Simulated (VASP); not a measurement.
## TiRe: single point with LDA

TiRe:

```
CELL_PARAMETERS angstrom
3.11800 0.00000 0.00000
0.00000 3.11800 0.00000
0.00000 0.00000 3.11800
ATOMIC_POSITIONS crystal
Ti 0.50031 0.50019 0.50012
Re 0.99992 0.99995 0.99997
```

| Item | Value |
| --- | --- |
| Program | VASP 6.6.1 |
| Task | single point |
| Functional | LDA |
| Potentials or basis | VASP PAW LDA potentials, release 64 (Ti_sv, Re) |
| Cutoff | 600 eV |
| k mesh | 4 × 4 × 4 |
| Occupations | fermi-dirac, width 0.05 eV |
| Spin | no spin polarisation |

```
Pressure               : -13.5 GPa
Largest force          : 0.016 eV/Å
Band gap on the k mesh : zero (an odd number of electrons rules out a gap without spin polarisation)
```

Forces on the atoms (eV/Å):
```
Ti  -0.013 -0.008 -0.005
Re   0.013  0.008  0.005
```

Levels at points of the mesh, in eV from the Fermi level:
```
           k point  band 8  band 9  band 10  band 11  band 12  band 13
(0.00, 0.00, 0.00)   -0.20   -0.20    -0.20     2.71     2.71     4.59
(0.50, 0.00, 0.00)   -0.40   -0.40    -0.24     1.31     1.31     1.32
(0.00, 0.50, 0.00)   -0.40   -0.40    -0.24     1.30     1.31     1.32
(0.00, 0.00, 0.50)   -0.40   -0.40    -0.24     1.30     1.31     1.32
(0.50, 0.50, 0.00)   -2.13    1.57     1.57     2.26     2.72     2.90
(0.00, 0.50, 0.50)   -2.13    1.57     1.57     2.26     2.72     2.90
(0.50, 0.00, 0.50)   -2.13    1.57     1.57     2.26     2.72     2.90
(0.50, 0.50, 0.50)   -0.79   -0.79    -0.79     2.85     2.85     3.57
```

Run time: 16 s on 1 thread of Intel(R) Xeon(R) Processor (Emerald Rapids) (shared host), peak memory 0.16 GiB.

Caveat: the k points lie up to 0.50 Å⁻¹ apart, too coarse for converged energies and pressures of a metal; spin-orbit coupling is left out, which moves the levels of the heavy elements.
